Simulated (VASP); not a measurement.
Wanted: the native input for a VASP 6.6.1 run.

* Task: single point
* Functional: PBE
* Potentials or basis: VASP PAW PBE potentials, release 64 (Be, Ga_d, H)
* Cutoff: 600 eV
* k mesh: 12 × 12 × 12
* Occupations: gaussian, width 0.1 eV
* Spin: no spin polarisation
* Dipole correction: no
* Further INCAR settings: ALGO = Normal; EDIFF = 1e-06; NBANDS = 17

The structure of BeGaH3 lies in POSCAR:

```
BeGaH3
1.0
    3.4586303295      0.0000000000      0.0000000000
    0.0000000000      3.4586303295      0.0000000000
    0.0000000000      0.0000000000      3.4586303295
Be Ga H
1 1 3
Direct
    0.0000000000      0.0000000000      0.0000000000
    0.5000000000      0.5000000000      0.5000000000
    0.0000000000      0.0000000000      0.5000000000
    0.5000000000      0.0000000000      0.0000000000
    0.0000000000      0.5000000000      0.0000000000
```

The cell was generated, and may not be a known phase.

The input as run:

INCAR

```
SYSTEM = BeGaH3
PREC = Accurate
ENCUT = 600
EDIFF = 1E-6
ISMEAR = 0
SIGMA = 0.1
LREAL = .False.
LASPH = .True.
NELM = 120
ALGO = Normal
ISIF = 2
LWAVE = .False.
LCHARG = .False.
GGA = PE
NBANDS = 17
GGA_COMPAT = .False.
```

KPOINTS

```
Automatic mesh
0
Gamma
  12 12 12
  0 0 0
```

Potentials or basis: VASP PAW PBE potentials, release 64 (Be, Ga_d, H).

Run with:

```console
$ cat potpaw_PBE.64/Be/POTCAR potpaw_PBE.64/Ga_d/POTCAR potpaw_PBE.64/H/POTCAR > POTCAR
$ mpirun -np 1 vasp_std > vasp.out
```

It gave:

```json
{
  "Pressure": "0.0 GPa",
  "Band gap on the k mesh": "zero (bands 9 and 10 overlap by 0.82 eV)"
}
```

Run time: 51 s on 1 thread of Intel(R) Xeon(R) Processor (Emerald Rapids) (shared host), peak memory 0.2 GiB.
